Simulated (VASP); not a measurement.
Input of a VASP 6.6.1 run:

INCAR

```
SYSTEM = Li3Mg
PREC = Accurate
ENCUT = 750
EDIFF = 1E-7
ISMEAR = 1
SIGMA = 0.05
LREAL = .FALSE.
LASPH = .TRUE.
NELM = 120
ALGO = Normal
ISIF = 3
LWAVE = .FALSE.
LCHARG = .FALSE.
GGA = CA
IBRION = 2
NSW = 60
EDIFFG = -0.03
GGA_COMPAT = .FALSE.
NELMIN = 4
```

The input KPOINTS:

```
Automatic mesh
0
G
  5 5 5
  0 0 0
```

POSCAR

```
Li3Mg
1.0
    4.3000000000      0.0000000000      0.0000000000
    0.0000000000      4.3000000000      0.0000000000
    0.0000000000      0.0000000000      4.3000000000
Mg Li
1 3
Direct
    0.0000000000      0.0000000000      0.0000000000
    0.0000000000      0.5000000000      0.5000000000
    0.5000000000      0.0000000000      0.5000000000
    0.5000000000      0.5000000000      0.0000000000
```

Potentials or basis: VASP PAW LDA potentials, release 64 (Mg, Li_sv).

Launch:

```console
$ cat potpaw_LDA.64/Mg/POTCAR potpaw_LDA.64/Li_sv/POTCAR > POTCAR
$ mpirun -np 1 vasp_std > vasp.out
```

Task: Estimate the space group after relaxing (to 0.1 Å).

Result: Pm-3m (No. 221).

Task: Estimate the relaxed volume.

Result: 18.81 Å³/atom.

Final structure:
```
Mg Li
1.0
     4.22148    0.00000    0.00000
     0.00000    4.22148    0.00000
     0.00000    0.00000    4.22148
Mg Li
1 3
Direct
  0.00000 0.00000 0.00000
  0.00000 0.50000 0.50000
  0.50000 0.00000 0.50000
  0.50000 0.50000 0.00000
```

Cost: the LDA cell relaxation behind this (4 atoms in its input) took 21 s of wall time on one MPI rank of Intel Xeon 8481C. The host was shared, so the time is rough.
